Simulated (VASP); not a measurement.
# PbS (Cmcm) in VASP: notebook

The runs below take PbS through single point, with r2SCAN.

All numbers are computed with VASP 6.6.1; they aren't measurements. Logs are shortened: lines on timing, memory, paths and dates and some standing lists are left out, and cuts for length are marked.

### Step 1. The cell of the first run

Symmetry: Cmcm, No. 63, orthorhombic system. The conventional cell has a = 4.197 Å, b = 12.088 Å, c = 4.317 Å, α = 90.00°, β = 90.00°, γ = 90.00°. Pb (site symmetry m2m) has 5 S at 2.71 to 3.02 Å within 3.6 Å. S (site symmetry m2m) has 5 Pb at 2.71 to 3.02 Å within 3.6 Å.

### Step 2. Single point, r2SCAN

File POSCAR:

```
PbS
1.0
    2.0982795214     -6.0440864777      0.0000000000
    2.0982795214      6.0440864777      0.0000000000
    0.0000000000      0.0000000000      4.3170262115
Pb S
2 2
Direct
    0.8694370000      0.1305630000      0.7500000000
    0.1305630000      0.8694370000      0.2500000000
    0.6452030000      0.3547970000      0.7500000000
    0.3547970000      0.6452030000      0.2500000000
```

File INCAR.step1:

```
SYSTEM = PbS
PREC = Accurate
ENCUT = 520
ISMEAR = 0
SIGMA = 0.01
LREAL = .FALSE.
LASPH = .TRUE.
NELM = 80
NBANDS = 28
GGA = PE
ALGO = Normal
EDIFF = 1E-4
LWAVE = .TRUE.
LCHARG = .FALSE.
```

File INCAR.step2:

```
SYSTEM = PbS
PREC = Accurate
ENCUT = 520
EDIFF = 1E-6
ISMEAR = 0
SIGMA = 0.01
LREAL = .FALSE.
LASPH = .TRUE.
NELM = 80
ALGO = Normal
ISIF = 2
LWAVE = .FALSE.
LCHARG = .FALSE.
METAGGA = R2SCAN
LMIXTAU = .TRUE.
NBANDS = 28
ISTART = 1
```

File KPOINTS:

```
Automatic mesh
0
G
  6 6 6
  0 0 0
```

Potentials or basis: VASP PAW PBE potentials, release 64 (Pb_d, S).

The run is started by

```console
cat potpaw_PBE.64/Pb_d/POTCAR potpaw_PBE.64/S/POTCAR > POTCAR
cp INCAR.step1 INCAR
mpirun -np 1 vasp_std > vasp.out
cp INCAR.step2 INCAR
mpirun -np 1 vasp_std > vasp.out
```

OUTCAR:

```text
SYSTEM = PbS
   PREC = Accurate
   ENCUT = 520
   EDIFF = 1E-6
   ISMEAR = 0
   LREAL = .FALSE.
   LASPH = .TRUE.
   NELM = 80
   ISIF = 2
   METAGGA = R2SCAN
   ISTART = 1

 ion  position               nearest neighbor table
   1  0.869  0.131  0.750-   3 2.71   4 3.02   4 3.02   4 3.02   4 3.02   2 3.82   2 3.82
   2  0.131  0.869  0.250-   4 2.71   3 3.02   3 3.02   3 3.02   3 3.02   1 3.82   1 3.82
   3  0.645  0.355  0.750-   1 2.71   2 3.02   2 3.02   2 3.02   2 3.02
   4  0.355  0.645  0.250-   2 2.71   1 3.02   1 3.02   1 3.02   1 3.02

  LATTYP: Found a base centered orthorhombic cell.
 ALAT       =     4.1965590428
 B/A-ratio  =     2.8804963381
 C/A-ratio  =     1.0287061775

  Lattice vectors:

 A1 = (   2.0982795214,  -6.0440864777,   0.0000000000)
 A2 = (   2.0982795214,   6.0440864777,   0.0000000000)
 A3 = (   0.0000000000,   0.0000000000,   4.3170262115)

Analysis of symmetry for initial positions (statically):
=====================================================================
 Subroutine PRICEL returns:
 Original cell was already a primitive cell.

 Routine SETGRP: Setting up the symmetry group for a
 base centered orthorhombic supercell.

 Subroutine GETGRP returns: Found  8 space group operations
 (whereof  4 operations were pure point group operations)
 out of a pool of  8 trial point group operations.

The static configuration has the point symmetry C_2h.
 The point group associated with its full space group is D_2h.

Analysis of symmetry for dynamics (positions and initial velocities):
=====================================================================
 Subroutine PRICEL returns:
 Original cell was already a primitive cell.

 Routine SETGRP: Setting up the symmetry group for a
 base centered orthorhombic supercell.

 Subroutine GETGRP returns: Found  8 space group operations
 (whereof  4 operations were pure point group operations)
 out of a pool of  8 trial point group operations.

The dynamic configuration has the point symmetry C_2h.
 The point group associated with its full space group is D_2h.

 Subroutine INISYM returns: Found  8 space group operations
 (whereof  4 operations are pure point group operations),
 and found     1 'primitive' translations

----------------------------------------------------------------------------------------

                                     Primitive cell

  volume of cell :     109.4986

  direct lattice vectors                    reciprocal lattice vectors
     2.098279521 -6.044086478  0.000000000     0.238290464 -0.082725487  0.000000000
     2.098279521  6.044086478  0.000000000     0.238290464  0.082725487  0.000000000
     0.000000000  0.000000000  4.317026211     0.000000000  0.000000000  0.231640938

  length of vectors
     6.397949539  6.397949539  4.317026211     0.252241653  0.252241653  0.231640938

  position of ions in fractional coordinates (direct lattice)
     0.869437000  0.130563000  0.750000000
     0.130563000  0.869437000  0.250000000
     0.645203000  0.354797000  0.750000000
     0.354797000  0.645203000  0.250000000

  ion indices of the primitive-cell ions
   primitive index   ion index
                 1           1
                 2           2
                 3           3
                 4           4

----------------------------------------------------------------------------------------

 KPOINTS: Automatic mesh

Automatic generation of k-mesh.
 Grid dimensions read from file:
 generate k-points for:    6    6    6

 Generating k-lattice:

  Cartesian coordinates                     Fractional coordinates (reciprocal lattice)
     0.039715077 -0.013787581  0.000000000     0.166666667  0.000000000  0.000000000
     0.039715077  0.013787581  0.000000000     0.000000000  0.166666667  0.000000000
     0.000000000  0.000000000  0.038606823     0.000000000  0.000000000  0.166666667

  Length of vectors
     0.042040275  0.042040275  0.038606823

  Shift w.r.t. Gamma in fractional coordinates (k-lattice)
     0.000000000  0.000000000  0.000000000

 Subroutine IBZKPT returns following result:
 ===========================================

 Found     52 irreducible k-points:

 Following reciprocal coordinates:
            Coordinates               Weight
  0.000000  0.000000  0.000000      1.000000
  0.166667  0.000000  0.000000      4.000000
  0.333333  0.000000  0.000000      4.000000
  0.500000  0.000000  0.000000      2.000000
  0.166667  0.166667  0.000000      2.000000
  0.333333  0.166667  0.000000      4.000000
[... 16 lines left out ...]
  0.333333  0.333333  0.166667      4.000000
  0.500000  0.333333  0.166667      8.000000
 [... further k-points ...]
   k-points           NKPTS =     52   k-points in BZ     NKDIM =     52   number of bands    NBANDS=     28
   number of dos      NEDOS =    301   number of ions     NIONS =      4
   total plane-waves  NPLWV =  73728
   dimension x,y,z NGX =    48 NGY =   48 NGZ =   32
   dimension x,y,z NGXF=    96 NGYF=   96 NGZF=   64
   ions per type =               2   2
   NGX,Y,Z   is equivalent  to a cutoff of  12.47, 12.47, 12.32 a.u.
   NGXF,Y,Z  is equivalent  to a cutoff of  24.94, 24.94, 24.65 a.u.
 SYSTEM =  PbS
   PREC   = accura    normal or accurate (medium, high low for compatibility)
   ISTART =      1    job   : 0-new  1-cont  2-samecut
   ICHARG =      0    charge: 1-file 2-atom 10-const
   ISPIN  =      1    spin polarized calculation?
   LNONCOLLINEAR =      F non collinear calculations
   LSORBIT =      F    spin-orbit coupling
   LASPH  =      T    aspherical Exc in radial PAW
   ENCUT  =  520.0 eV  38.22 Ry    6.18 a.u.  11.90 11.90  8.03*2*pi/ulx,y,z
   NELM   =     80;   NELMIN=  2; NELMDL=  0     # of ELM steps
   EDIFF  = 0.1E-05   stopping-criterion for ELM
   LREAL  =      F    real-space projection
   EDIFFG = 0.1E-04   stopping-criterion for IOM
   NSW    =      0    number of steps for IOM
   IBRION =     -1    ionic relax: 0-MD 1-quasi-New 2-CG
   NFREE  =      0    steps in history (QN), initial steepest desc. (CG)
   ISIF   =      2    stress and relaxation
   ISYM   =      2    0-nonsym 1-usesym 2-fastsym
   POTIM  = 0.5000    time-step for ionic-motion
   TEBEG  =    0.0;   TEEND  =   0.0 temperature during run
   PSTRESS=    0.0 pullay stress
   NELECT =      40.0000    total number of electrons
   NUPDOWN=      -1.0000    fix difference up-down
   EMIN   =  10.00;   EMAX   =-10.00  energy-range for DOS
   EFERMI =   0.00;   METHOD = LEGACY
   ISMEAR =     0;   SIGMA  =   0.01  broadening in eV -4-tet -1-fermi 0-gaus
   EFERMI_NEDOS =   21; number of points for ismear=-14 and -15
   IALGO  =     38    algorithm
   IMIX   =      4    mixing-type and parameters
     AMIX     =   0.40;   BMIX     =  1.00
     AMIX_MAG =   1.60;   BMIX_MAG =  1.00
  volume/ion in A,a.u.               =      27.37       184.73
  Fermi-wavevector in a.u.,A,eV,Ry     =   1.170286  2.211519 18.634115  1.369569
  Thomas-Fermi vector in A             =   2.306746
   LORBIT       =      0    0 simple, 1 ext, 2 COOP (PROOUT), +10 PAW based schemes
   METAGGA = R2SCAN    functional components
   LHFCALC =     F    Hartree Fock is set to
   AEXX    =    0.0000 exact exchange contribution
   IVDW    =     0    specifies the selected vdW correction
   LEPSILON=     F    determine dielectric tensor
   LRPA    =     F    only Hartree local field effects (RPA)
 non-spin polarized calculation
 Gauss-broadening in eV      SIGMA  =   0.01
  energy-cutoff  :      520.00
  volume of cell :      109.50
 maximum number of plane-waves:      2976
   NGX = 23   NGY = 23   NGZ = 17

 number of electron      40.0000007 magnetization

 Free energy of the ion-electron system (eV)
  ---------------------------------------------------
  ext. energy  EPLUGINS =         0.00000000
  ---------------------------------------------------
  free energy    TOTEN  =      -131.12233595 eV

  energy without entropy =     -131.12233595  energy(sigma->0) =     -131.12233595

 E-fermi :   4.4725     XC(G=0):  -9.9937

 val. band max:        4.3751385916   @ k =   0.5000   0.5000   0.3333
 cond. band min:       5.9074660102   @ k =   0.5000   0.5000   0.0000
 fundamental gap:      1.5323274186
 Fermi energy:         4.4725287463

 k-point     1 :       0.0000    0.0000    0.0000
  band No.  band energies     occupation
      1     -12.5040      2.00000
      2     -12.4152      2.00000
      3     -12.4096      2.00000
      4     -12.3989      2.00000
      5     -12.3696      2.00000
      6     -12.3696      2.00000
[... 20 lines left out ...]
     27      10.8686      0.00000
     28      11.9147      0.00000

 k-point     2 :       0.1667    0.0000    0.0000
  band No.  band energies     occupation
      1     -12.4888      2.00000
      2     -12.4087      2.00000
      3     -12.3978      2.00000
      4     -12.3960      2.00000
      5     -12.3775      2.00000
      6     -12.3729      2.00000
[... 20 lines left out ...]
     27      11.2836      0.00000
     28      12.4766      0.00000

 k-point     3 :       0.3333    0.0000    0.0000
  band No.  band energies     occupation
      1     -12.4542      2.00000
      2     -12.4005      2.00000
      3     -12.4004      2.00000
      4     -12.3936      2.00000
      5     -12.3798      2.00000
      6     -12.3746      2.00000
[... 20 lines left out ...]
     27      12.8479      0.00000
     28      12.9938      0.00000

 k-point     4 :       0.5000    0.0000    0.0000
  band No.  band energies     occupation
      1     -12.4243      2.00000
      2     -12.4148      2.00000
      3     -12.4033      2.00000
      4     -12.4027      2.00000
      5     -12.3773      2.00000
      6     -12.3734      2.00000
[... 578 lines left out ...]
     27      10.9335      0.00000
     28      12.5338      0.00000

 k-point    23 :       0.3333    0.3333    0.1667
  band No.  band energies     occupation
      1     -12.4590      2.00000
      2     -12.4228      2.00000
      3     -12.3983      2.00000
      4     -12.3848      2.00000
      5     -12.3767      2.00000
      6     -12.3749      2.00000
[... 20 lines left out ...]
     27      11.9924      0.00000
     28      12.9607      0.00000

 k-point    24 :       0.5000    0.3333    0.1667
  band No.  band energies     occupation
      1     -12.4786      2.00000
      2     -12.4010      2.00000
      3     -12.3944      2.00000
      4     -12.3915      2.00000
      5     -12.3837      2.00000
      6     -12.3699      2.00000
[... 20 lines left out ...]
     27      12.1012      0.00000
     28      12.6840      0.00000

 [... further k-points ...]
[... 5 lines left out ...]
  --------------------------------------------------------------------------------------
  -------------------------------------------------------------------------------------
  Total       -0.9666601     -1.0127286     -0.9957615      0.0000000     -0.0000000      0.0000000
  in kB      -14.1441113    -14.8181832    -14.5699220      0.0000000     -0.0000000      0.0000000
  external PRESSURE =     -14.5107388 kB  Pullay stress =       0.0000000 kB

 VOLUME and BASIS-vectors are now :
 -----------------------------------------------------------------------------
  energy-cutoff  :      520.00
  volume of cell :      109.50
      direct lattice vectors                 reciprocal lattice vectors
     2.098279521 -6.044086478  0.000000000     0.238290464 -0.082725487  0.000000000
     2.098279521  6.044086478  0.000000000     0.238290464  0.082725487  0.000000000
     0.000000000  0.000000000  4.317026211     0.000000000  0.000000000  0.231640938

 POSITION                                       TOTAL-FORCE (eV/Angst)
 -----------------------------------------------------------------------------------
      2.09828     -4.46582      3.23777         0.000000      0.166200     -0.000000
      2.09828      4.46582      1.07926         0.000000     -0.166200     -0.000000
      2.09828     -1.75524      3.23777         0.000000     -0.120635      0.000000
      2.09828      1.75524      1.07926         0.000000      0.120635      0.000000
 -----------------------------------------------------------------------------------
    total drift:                               -0.000000     -0.000000      0.000000

  FREE ENERGIE OF THE ION-ELECTRON SYSTEM (eV)
  ---------------------------------------------------
  free  energy   TOTEN  =      -131.1223359457 eV

  energy  without entropy=     -131.1223359457  energy(sigma->0) =     -131.12233595
```

Wall time 4.4 min (1 thread of Intel Xeon 6975P-C (Granite Rapids), shared host); peak memory 0.37 GiB.

What came out:

| Quantity | Value |
| --- | --- |
| Free energy | -131.1223 eV |
| Pressure | -1.5 GPa |
| Largest force | 0.166 eV/Å |
| Band gap on the k mesh | 1.53 eV (least direct gap 1.80 eV) |

Forces on the atoms (eV/Å):
```
Pb   0.000  0.166  0.000
Pb   0.000 -0.166  0.000
S    0.000 -0.121  0.000
S    0.000  0.121  0.000
```

Levels at points of the mesh, in eV from the valence-band top:
| k point | band 17 | band 18 | band 19 | band 20 | band 21 | band 22 | band 23 | band 24 |
| --- | --- | --- | --- | --- | --- | --- | --- | --- |
| (0.00, 0.00, 0.00) | -2.29 | -1.56 | -1.40 | -0.43 | 5.06 | 5.23 | 5.26 | 5.96 |
| (0.50, 0.00, 0.00) | -1.28 | -1.10 | -0.31 | -0.26 | 2.18 | 2.25 | 2.60 | 3.32 |
| (0.50, 0.50, 0.00) | -1.90 | -1.77 | -1.24 | -0.40 | 1.53 | 4.84 | 5.37 | 5.38 |
| (0.00, 0.00, 0.50) | -1.05 | -1.05 | -0.05 | -0.05 | 2.23 | 2.23 | 3.17 | 3.17 |
| (0.50, 0.00, 0.50) | -2.97 | -2.97 | -1.38 | -1.38 | 3.82 | 3.82 | 5.66 | 5.66 |
| (0.50, 0.50, 0.50) | -1.14 | -1.14 | -0.33 | -0.33 | 2.04 | 2.04 | 3.57 | 3.57 |

Caveat: the PAW data sets were made with another functional, which shifts forces and pressure a little; spin-orbit coupling is left out, which moves the levels of the heavy elements. A k mesh can miss the band edges.

[end of part 1 of 2]
